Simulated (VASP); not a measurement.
# MoSeS (l.b) in VASP: single point with LDA

Aim: the single point of MoSeS (l.b) with LDA.

Everything below comes from runs of VASP 6.6.1. Logs are shortened: lines on timing, memory, paths and dates and some standing lists are left out, and cuts for length are marked.

## 1. The cell of the first run

The cell holds a slab with vacuum, 3 atoms: a = 3.154 Å, b = 3.154 Å, c = 24.340 Å, α = 90.00°, β = 90.00°, γ = 120.00°.

## 2. Single point, LDA

Contents of INCAR:

```
PREC     = Accurate       # precision mode
ENCUT    = 400            # plane-wave cutoff, eV
EDIFF    = 1E-6           # SCF threshold, eV
ISMEAR   = 0              # smearing method
SIGMA    = 0.04           # smearing width, eV
LREAL    = F              # projectors in reciprocal space
LASPH    = T              # aspherical terms in the spheres
NELM     = 120            # most SCF steps
ALGO     = Normal         # electronic algorithm
ISIF     = 2              # what is computed and relaxed
LWAVE    = F              # write WAVECAR
LCHARG   = F              # write CHGCAR
LDIPOL   = T            
IDIPOL   = 3            
DIPOL    = 0.5 0.5 0.624
NBANDS   = 20             # bands
GGA_COMPAT= F            
NELMDL   = -8
```

Contents of KPOINTS:

```
regular mesh
0
Gamma
  12 12 1
```

Contents of POSCAR:

```
MoSeS
1.0
    3.1535652176      0.0000000000      0.0000000000
   -1.5767826088      2.7310675909      0.0000000000
    0.0000000000      0.0000000000     24.3400000000
S Mo Se
1 1 1
Direct
    0.3333333333      0.6666666667      0.5583856744
    0.6666666667      0.3333333333      0.6212891456
    0.3333333333      0.6666666667      0.6911450206
```

Potentials or basis: VASP PAW LDA potentials, release 64 (S, Mo_sv, Se).

The run is started by

```
$ cat potpaw_LDA.64/S/POTCAR potpaw_LDA.64/Mo_sv/POTCAR potpaw_LDA.64/Se/POTCAR > POTCAR
$ mpirun -np 1 vasp_std > vasp.out
```

OUTCAR:

```text
PREC = Accurate
   ENCUT = 400
   EDIFF = 1E-6
   ISMEAR = 0
   LREAL = F
   LASPH = T
   NELM = 120
   ISIF = 2
   NELMDL = -8

 ion  position               nearest neighbor table
   1  0.333  0.667  0.558-   2 2.38   2 2.38   2 2.38
   2  0.667  0.333  0.621-   1 2.38   1 2.38   1 2.38   3 2.49   3 2.49   3 2.49
   3  0.333  0.667  0.691-   2 2.49   2 2.49   2 2.49

  LATTYP: Found a hexagonal cell.
 ALAT       =     3.1535652176
 C/A-ratio  =     7.7182484967

  Lattice vectors:

 A1 = (   3.1535652176,   0.0000000000,   0.0000000000)
 A2 = (  -1.5767826088,   2.7310675909,   0.0000000000)
 A3 = (   0.0000000000,   0.0000000000,  24.3400000000)

Analysis of symmetry for initial positions (statically):
=====================================================================
 Subroutine PRICEL returns:
 Original cell was already a primitive cell.

 Routine SETGRP: Setting up the symmetry group for a
 hexagonal supercell.

 Subroutine GETGRP returns: Found  6 space group operations
 (whereof  6 operations were pure point group operations)
 out of a pool of 24 trial point group operations.

The static configuration has the point symmetry C_3v.

Analysis of symmetry for dynamics (positions and initial velocities):
=====================================================================
 Subroutine PRICEL returns:
 Original cell was already a primitive cell.

 Routine SETGRP: Setting up the symmetry group for a
 hexagonal supercell.

 Subroutine GETGRP returns: Found  6 space group operations
 (whereof  6 operations were pure point group operations)
 out of a pool of 24 trial point group operations.

The dynamic configuration has the point symmetry C_3v.

 Subroutine INISYM returns: Found  6 space group operations
 (whereof  6 operations are pure point group operations),
 and found     1 'primitive' translations

----------------------------------------------------------------------------------------

                                     Primitive cell

  volume of cell :     209.6307

  direct lattice vectors                    reciprocal lattice vectors
     3.153565218  0.000000000  0.000000000     0.317101417  0.183078589  0.000000000
    -1.576782609  2.731067591  0.000000000     0.000000000  0.366157177  0.000000000
     0.000000000  0.000000000 24.340000000     0.000000000  0.000000000  0.041084634

  length of vectors
     3.153565218  3.153565218 24.340000000     0.366157177  0.366157177  0.041084634

  position of ions in fractional coordinates (direct lattice)
     0.333333333  0.666666667  0.558385674
     0.666666667  0.333333333  0.621289146
     0.333333333  0.666666667  0.691145021

  ion indices of the primitive-cell ions
   primitive index   ion index
                 1           1
                 2           2
                 3           3

----------------------------------------------------------------------------------------

 KPOINTS: regular mesh

Automatic generation of k-mesh.
 Grid dimensions read from file:
 generate k-points for:   12   12    1

 Generating k-lattice:

  Cartesian coordinates                     Fractional coordinates (reciprocal lattice)
     0.026425118  0.015256549  0.000000000     0.083333333  0.000000000  0.000000000
     0.000000000  0.030513098  0.000000000     0.000000000  0.083333333  0.000000000
     0.000000000  0.000000000  0.041084634     0.000000000  0.000000000  1.000000000

  Length of vectors
     0.030513098  0.030513098  0.041084634

  Shift w.r.t. Gamma in fractional coordinates (k-lattice)
     0.000000000  0.000000000  0.000000000

 Subroutine IBZKPT returns following result:
 ===========================================

 Found     19 irreducible k-points:

 Following reciprocal coordinates:
            Coordinates               Weight
  0.000000  0.000000  0.000000      1.000000
  0.083333  0.000000  0.000000      6.000000
  0.166667  0.000000  0.000000      6.000000
  0.250000  0.000000  0.000000      6.000000
  0.333333  0.000000  0.000000      6.000000
  0.416667  0.000000  0.000000      6.000000
[... 11 lines left out ...]
  0.333333  0.250000  0.000000     12.000000
  0.333333  0.333333  0.000000      2.000000
   k-points           NKPTS =     19   k-points in BZ     NKDIM =     19   number of bands    NBANDS=     20
   number of dos      NEDOS =    301   number of ions     NIONS =      3
   total plane-waves  NPLWV =  92160
   dimension x,y,z NGX =    24 NGY =   24 NGZ =  160
   dimension x,y,z NGXF=    48 NGYF=   48 NGZF=  320
   ions per type =               1   1   1
   NGX,Y,Z   is equivalent  to a cutoff of  12.65, 12.65, 10.93 a.u.
   NGXF,Y,Z  is equivalent  to a cutoff of  25.30, 25.30, 21.86 a.u.
 SYSTEM =  unknown system
   PREC   = accura    normal or accurate (medium, high low for compatibility)
   ISTART =      0    job   : 0-new  1-cont  2-samecut
   ICHARG =      2    charge: 1-file 2-atom 10-const
   ISPIN  =      1    spin polarized calculation?
   LNONCOLLINEAR =      F non collinear calculations
   LSORBIT =      F    spin-orbit coupling
   LASPH  =      T    aspherical Exc in radial PAW
   ENCUT  =  400.0 eV  29.40 Ry    5.42 a.u.   5.14  5.14 39.69*2*pi/ulx,y,z
   NELM   =    120;   NELMIN=  2; NELMDL= -8     # of ELM steps
   EDIFF  = 0.1E-05   stopping-criterion for ELM
   LREAL  =      F    real-space projection
   EDIFFG = 0.1E-04   stopping-criterion for IOM
   NSW    =      0    number of steps for IOM
   IBRION =     -1    ionic relax: 0-MD 1-quasi-New 2-CG
   NFREE  =      0    steps in history (QN), initial steepest desc. (CG)
   ISIF   =      2    stress and relaxation
   ISYM   =      2    0-nonsym 1-usesym 2-fastsym
   POTIM  = 0.5000    time-step for ionic-motion
   TEBEG  =    0.0;   TEEND  =   0.0 temperature during run
   PSTRESS=    0.0 pullay stress
   NELECT =      26.0000    total number of electrons
   NUPDOWN=      -1.0000    fix difference up-down
   EMIN   =  10.00;   EMAX   =-10.00  energy-range for DOS
   EFERMI =   0.00;   METHOD = LEGACY
   ISMEAR =     0;   SIGMA  =   0.04  broadening in eV -4-tet -1-fermi 0-gaus
   EFERMI_NEDOS =   21; number of points for ismear=-14 and -15
   IALGO  =     38    algorithm
   IMIX   =      4    mixing-type and parameters
     AMIX     =   0.40;   BMIX     =  1.00
     AMIX_MAG =   1.60;   BMIX_MAG =  1.00
  volume/ion in A,a.u.               =      69.88       471.55
  Fermi-wavevector in a.u.,A,eV,Ry     =   0.816421  1.542813  9.068878  0.666544
  Thomas-Fermi vector in A             =   1.926687
   LORBIT       =      0    0 simple, 1 ext, 2 COOP (PROOUT), +10 PAW based schemes
   GGA     = CA    functional components
   LHFCALC =     F    Hartree Fock is set to
   AEXX    =    0.0000 exact exchange contribution
   IVDW    =     0    specifies the selected vdW correction
   LEPSILON=     F    determine dielectric tensor
   LRPA    =     F    only Hartree local field effects (RPA)
 non-spin polarized calculation
 Gauss-broadening in eV      SIGMA  =   0.04
  energy-cutoff  :      400.00
  volume of cell :      209.63
 maximum number of plane-waves:      3833
 NGX is ok and might be reduce to    24
   NGX = 11   NGY = 11   NGZ = 79

 dipolmoment           0.000000      0.000000      0.000012 electrons x Angstroem

 number of electron      26.0000000 magnetization

 dipolmoment           0.000000      0.000000     -0.033469 electrons x Angstroem

 Free energy of the ion-electron system (eV)
  ---------------------------------------------------
  ext. energy  EPLUGINS =         0.00000000
  ---------------------------------------------------
  free energy    TOTEN  =       -23.40370389 eV

  energy without entropy =      -23.40370389  energy(sigma->0) =      -23.40370389

 E-fermi :  -2.1656     XC(G=0):  -3.3611

 val. band max:       -2.5453153783   @ k =   0.3333   0.3333   0.0000
 cond. band min:      -0.8339904663   @ k =   0.1667   0.1667   0.0000
 fundamental gap:      1.7113249119
 Fermi energy:        -2.1655975522

 k-point     1 :       0.0000    0.0000    0.0000
  band No.  band energies     occupation
      1     -62.8923      2.00000
      2     -37.3143      2.00000
      3     -37.0044      2.00000
      4     -37.0044      2.00000
      5     -17.0746      2.00000
      6     -15.6429      2.00000
[... 12 lines left out ...]
     19       3.2071      0.00000
     20       3.3249      0.00000

 k-point     2 :       0.0833    0.0000    0.0000
  band No.  band energies     occupation
      1     -62.8894      2.00000
      2     -37.3085      2.00000
      3     -37.0332      2.00000
      4     -37.0109      2.00000
      5     -16.9640      2.00000
      6     -15.5871      2.00000
[... 12 lines left out ...]
     19       3.3683      0.00000
     20       3.4839      0.00000

 k-point     3 :       0.1667    0.0000    0.0000
  band No.  band energies     occupation
      1     -62.8813      2.00000
      2     -37.2923      2.00000
      3     -37.1119      2.00000
      4     -37.0286      2.00000
      5     -16.6471      2.00000
      6     -15.4281      2.00000
[... 12 lines left out ...]
     19       3.7740      0.00000
     20       3.9083      0.00000

 k-point     4 :       0.2500    0.0000    0.0000
  band No.  band energies     occupation
      1     -62.8702      2.00000
      2     -37.2702      2.00000
      3     -37.2179      2.00000
      4     -37.0530      2.00000
      5     -16.1709      2.00000
      6     -15.1916      2.00000
[... 12 lines left out ...]
     19       4.3578      0.00000
     20       4.5808      0.00000

 k-point     5 :       0.3333    0.0000    0.0000
  band No.  band energies     occupation
      1     -62.8591      2.00000
      2     -37.3221      2.00000
      3     -37.2478      2.00000
      4     -37.0772      2.00000
      5     -15.6247      2.00000
      6     -14.9242      2.00000
[... 12 lines left out ...]
     19       4.9250      0.00000
     20       5.2269      0.00000

 k-point     6 :       0.4167    0.0000    0.0000
  band No.  band energies     occupation
      1     -62.8510      2.00000
      2     -37.3972      2.00000
      3     -37.2315      2.00000
      4     -37.0948      2.00000
      5     -15.1632      2.00000
      6     -14.6942      2.00000
[... 12 lines left out ...]
     19       4.9369      0.00000
     20       5.1930      0.00000

 k-point     7 :       0.5000    0.0000    0.0000
  band No.  band energies     occupation
      1     -62.8480      2.00000
      2     -37.4245      2.00000
      3     -37.2255      2.00000
      4     -37.1012      2.00000
      5     -14.9806      2.00000
      6     -14.5944      2.00000
[... 12 lines left out ...]
     19       5.1718      0.00000
     20       5.4637      0.00000
[... 162 lines left out ...]
 k-point    15 :       0.3333    0.1667    0.0000
  band No.  band energies     occupation
      1     -62.8480      2.00000
      2     -37.3721      2.00000
      3     -37.2256      2.00000
      4     -37.1560      2.00000
      5     -15.0048      2.00000
      6     -14.5896      2.00000
[... 12 lines left out ...]
     19       5.6338      0.00000
     20       6.1867      0.00000

 k-point    16 :       0.4167    0.1667    0.0000
  band No.  band energies     occupation
      1     -62.8454      2.00000
      2     -37.3902      2.00000
      3     -37.2203      2.00000
      4     -37.1674      2.00000
      5     -14.8468      2.00000
      6     -14.4942      2.00000
[... 12 lines left out ...]
     19       6.1397      0.00000
     20       6.6753      0.00000

 k-point    17 :       0.2500    0.2500    0.0000
  band No.  band energies     occupation
      1     -62.8480      2.00000
      2     -37.3473      2.00000
      3     -37.2256      2.00000
      4     -37.1817      2.00000
      5     -15.0130      2.00000
      6     -14.5876      2.00000
[... 12 lines left out ...]
     19       5.6631      0.00000
     20       5.9769      0.00000

 k-point    18 :       0.3333    0.2500    0.0000
  band No.  band energies     occupation
      1     -62.8439      2.00000
      2     -37.3523      2.00000
      3     -37.2236      2.00000
      4     -37.2175      2.00000
      5     -14.7690      2.00000
      6     -14.4338      2.00000
[... 12 lines left out ...]
     19       5.4944      0.00000
     20       6.5033      0.00000

 k-point    19 :       0.3333    0.3333    0.0000
  band No.  band energies     occupation
      1     -62.8424      2.00000
      2     -37.3205      2.00000
      3     -37.2729      2.00000
      4     -37.2145      2.00000
      5     -14.6830      2.00000
      6     -14.3701      2.00000
[... 12 lines left out ...]
     19       4.6265      0.00000
     20       6.8451      0.00000

------------------------ aborting loop because EDIFF is reached ----------------------------------------

 vacuum level on the upper side and lower side of the slab       (xc-potential included)        -0.351         0.335

  FORCE on cell =-STRESS in cart. coord.  units (eV):
  Direction    XX          YY          ZZ          XY          YZ          ZX
  --------------------------------------------------------------------------------------
  -------------------------------------------------------------------------------------
  Total        0.8255272      0.8255272      0.0173389      0.0000000      0.0000000      0.0000000
  in kB        6.3093861      6.3093861      0.1325184      0.0000000      0.0000000      0.0000000
  external PRESSURE =       4.2504302 kB  Pullay stress =       0.0000000 kB

 VOLUME and BASIS-vectors are now :
 -----------------------------------------------------------------------------
  energy-cutoff  :      400.00
  volume of cell :      209.63
      direct lattice vectors                 reciprocal lattice vectors
     3.153565218  0.000000000  0.000000000     0.317101417  0.183078589  0.000000000
    -1.576782609  2.731067591  0.000000000     0.000000000  0.366157177  0.000000000
     0.000000000  0.000000000 24.340000000     0.000000000  0.000000000  0.041084634

 POSITION                                       TOTAL-FORCE (eV/Angst)
 -----------------------------------------------------------------------------------
     -0.00000      1.82071     13.59111        -0.000000      0.000000      0.021155
      1.57678      0.91036     15.12218         0.000000     -0.000000     -0.106622
     -0.00000      1.82071     16.82247        -0.000000      0.000000      0.085467
 -----------------------------------------------------------------------------------
    total drift:                               -0.000000     -0.000000      0.000867

  FREE ENERGIE OF THE ION-ELECTRON SYSTEM (eV)
  ---------------------------------------------------
  free  energy   TOTEN  =       -23.4037038898 eV

  energy  without entropy=      -23.4037038898  energy(sigma->0) =      -23.40370389

 vacuum level on the upper side and lower side of the slab         2.936         3.640
```

It took 1.8 min on 1 thread of AMD EPYC 7R43 (Zen 3), shared host; peak memory 0.23 GiB.

What came out:

| Item | Value |
| --- | --- |
| Free energy | -23.4037 eV |
| Largest force | 0.107 eV/Å |
| Band gap on the k mesh | 1.71 eV, indirect (least direct gap 1.87 eV) |

Forces on the atoms (eV/Å):
```
S    0.000  0.000  0.021
Mo   0.000  0.000 -0.107
Se   0.000  0.000  0.085
```

Levels at points of the mesh, in eV from the valence-band top:
```tsv
k point	band 9	band 10	band 11	band 12	band 13	band 14	band 15	band 16	band 17	band 18
(0.00, 0.00, 0.00)	-2.42	-2.14	-1.08	-1.08	-0.22	3.08	3.08	3.48	3.48	4.93
(0.50, 0.00, 0.00)	-4.06	-3.01	-2.02	-0.66	-0.54	2.41	2.76	3.86	4.48	5.98
```
